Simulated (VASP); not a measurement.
Input of a VASP 6.6.1 run:

INCAR

```
PREC = Accurate ; ENCUT = 520
EDIFF = 1E-6 ; ISMEAR = 0
SIGMA = 0.1 ; LREAL = F
LASPH = T ; NELM = 80
ALGO = Normal ; ISIF = 2
LWAVE = F ; LCHARG = F
LDIPOL = T ; IDIPOL = 3
DIPOL = 0.5 0.5 0.500 ; GGA = PS
IBRION = 2 ; NSW = 80
EDIFFG = -0.02
```

Contents of KPOINTS:

```
regular mesh
0
Gamma
  15 15 1
```

The input POSCAR:

```
C
1.0
    2.4589569349      0.0000000000      0.0000000000
   -1.2294784674      2.1295191724      0.0000000000
    0.0000000000      0.0000000000     42.7207955651
C
8
Direct
    0.0000000000      0.0000000000      0.1755645193
    0.3333333333      0.6666666667      0.1755585284
    0.0000000000      0.0000000000      0.2600436921
    0.6666666667      0.3333333333      0.2600496830
    0.3333333333      0.6666666667      0.7399503170
    0.0000000000      0.0000000000      0.7399563079
    0.0000000000      0.0000000000      0.8244354807
    0.6666666667      0.3333333333      0.8244414716
```

Potentials or basis: VASP PAW PBE potentials, release 64 (C).

The run is started by

```bash
$ cat potpaw_PBE.64/C/POTCAR > POTCAR
$ mpirun -np 1 vasp_std > vasp.out
```

Q: Estimate the band gap on the k mesh.

A: Zero (filled and empty bands touch).

Final structure:
```xyz
8
Lattice="2.4590 0.0000 0.0000 -1.2295 2.1295 0.0000 0.0000 0.0000 42.7208" Properties=species:S:1:pos:R:3 pbc="T T T"
C     0.0000    0.0000    7.5003
C     0.0000    1.4197    7.5000
C     0.0000    0.0000   11.1093
C     1.2295    0.7098   11.1095
C     0.0000    1.4197   31.6113
C     0.0000    0.0000   31.6115
C     0.0000    0.0000   35.2205
C     1.2295    0.7098   35.2208
```

Caveat: the relaxation stopped at its first step, so nothing moved.

The PBEsol relaxation behind this (8 atoms in its input) took 2.6 min (wall time) on one MPI rank of Intel Xeon Platinum 8559C (Emerald Rapids). The host was shared with other jobs, which can slow a run.
